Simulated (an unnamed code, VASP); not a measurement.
**HgTe in VASP and in the unnamed code**

INCAR

```
PREC = Accurate
ENCUT = 520
EDIFF = 1E-6
ISMEAR = -1
SIGMA = 0.05
LREAL = F
LASPH = T
NELM = 80
ALGO = Normal
ISIF = 2
LWAVE = F
LCHARG = F
GGA = PS
NBANDS = 36
```

The input KPOINTS:

```
regular mesh
0
Gamma
  7 7 3
```

POSCAR

```
HgTe
1.0
    4.5604019066      0.0000000000      0.0000000000
   -2.2802009533      3.9494239025      0.0000000000
    0.0000000000      0.0000000000     10.2104108003
Hg Te
3 3
Direct
    0.6838584700      0.0000000000      0.3333333333
    0.0000000000      0.6838584700      0.6666666667
    0.3161415300      0.3161415300      0.0000000000
    0.5144290500      0.0000000000      0.8333333333
    0.0000000000      0.5144290500      0.1666666667
    0.4855709500      0.4855709500      0.5000000000
```

The input input.yaml:

```yaml
crystal:
  lattice:
    - [4.5604019066, 0.0, 0.0]
    - [-2.2802009533, 3.9494239025, 0.0]
    - [0.0, 0.0, 10.2104108003]
  atoms:
    - { symbol: Hg, position: [0.68385847, 0.0, 0.3333333333] }
    - { symbol: Hg, position: [0.0, 0.68385847, 0.6666666667] }
    - { symbol: Hg, position: [0.31614153, 0.31614153, 0.0] }
    - { symbol: Te, position: [0.51442905, 0.0, 0.8333333333] }
    - { symbol: Te, position: [0.0, 0.51442905, 0.1666666667] }
    - { symbol: Te, position: [0.48557095, 0.48557095, 0.5] }
kpoints:
  mp_grid: { grid: [7, 7, 3] }
scf:
  occupations: { method: fermi_dirac, width: 0.05 }
hamiltonian:
  xc: pbesol
  pseudopotentials: { kind: all_electron, lapw: { basis_error: 0.001 } }
output:
  forces: true
  stress: true
  eigenvalues: true
```

Change from the starting cell: volume scaled by 0.94.

Alike in both runs: task single point; functional PBEsol; k mesh 7 × 7 × 3; occupations fermi-dirac, width 0.05 eV; no spin polarisation.

|  | VASP | unnamed code |
| --- | --- | --- |
| version | VASP 6.6.1 | unnamed code |
| potentials or method | VASP PAW PBE potentials, release 64 (Hg, Te), cutoff 520 eV | all-electron LAPW, scalar-relativistic |

|  | VASP | unnamed code | unnamed code less VASP |
| --- | --- | --- | --- |
| gap on the k mesh at the Fermi level (eV) | 0.72 | 0.74 | +0.021 |
| least direct gap on the mesh (eV) | 0.89 | 0.90 | +0.016 |
| pressure (GPa) | 1.3 | 1.1 | -0.22 |
| traceless stress, the component that is largest in VASP (GPa) | 0.19 | 0.15 | -0.033 |
| rms of the force components (eV/Å) | 0.199 | 0.177 | -0.0218 |

VASP's potentials were made for PBE, not for PBEsol. Atom by atom the forces differ by 0.022 eV/Å (rms over components). The unnamed code ran all-electron here, and VASP with PAW potentials.

Spin-orbit coupling is off throughout.

Cost of the runs:

|  | VASP | unnamed code |
| --- | --- | --- |
| wall time | not given | 32 s |
| run on | 1 core | 4 threads |
| processor | AMD EPYC 7R13 | Intel Xeon 6975P-C (Granite Rapids) |
| launch command | `mpirun -np 1 vasp_std > vasp.out` | `dft run input.yaml --threads 4 --pin off --max-ram 12288MiB --backend cpu --events-out ev --progress --plain --runs-dir out` |

Each time is that of a single run on a shared host, so it is rough. A run may also have computed things that aren't shown. The unnamed code was a development build.
